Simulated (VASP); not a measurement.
Set up this calculation in VASP 6.6.1, as the native input.

```yaml
Task: single point
Functional: PBE
Potentials_or_basis: VASP PAW PBE potentials, release 64 (Cs_sv, Pb_d, Br)
Cutoff: 520 eV
k_mesh: 6 × 6 × 6
Occupations: gaussian, width 0.02 eV
Spin: no spin polarisation
Dipole_correction: no
Further_INCAR_settings: ALGO = Normal; EDIFF = 1e-07; NBANDS = 30
```

The structure of CsPbBr3 lies in POSCAR:

```
CsPbBr3
1.0
    5.8169480429      0.0000000000      0.0000000000
    0.0000000000      5.8169480429      0.0000000000
    0.0000000000      0.0000000000      5.8169480429
Cs Pb Br
1 1 3
Direct
    0.0000000000      0.0000000000      0.0000000000
    0.5000000000      0.5000000000      0.5000000000
    0.0000000000      0.5000000000      0.5000000000
    0.5000000000      0.0000000000      0.5000000000
    0.5000000000      0.5000000000      0.0000000000
```

These files were run (other wordings do the same):

INCAR

```
ALGO = Normal
EDIFF = 1E-7
ENCUT = 520
GGA = PE
ISIF = 2
ISMEAR = 0
LASPH = True
LCHARG = False
LREAL = False
LWAVE = False
NBANDS = 30
NELM = 80
PREC = Accurate
SIGMA = 0.02
```

KPOINTS

```
k-points
0
Gamma
  6 6 6
```

Potentials or basis: VASP PAW PBE potentials, release 64 (Cs_sv, Pb_d, Br).

Run with:

```bash
$ cat potpaw_PBE.64/Cs_sv/POTCAR potpaw_PBE.64/Pb_d/POTCAR potpaw_PBE.64/Br/POTCAR > POTCAR
$ mpirun -np 1 vasp_std > vasp.out
```

Results of the run:

```json
{"Pressure": "2.2 GPa", "Band gap on the k mesh": "1.42 eV"}
```

Caveat: spin-orbit coupling is left out, which moves the levels of the heavy elements.

Wall time 86 s on 1 thread of Intel Xeon 8481C (shared host), peak memory 0.39 GiB.
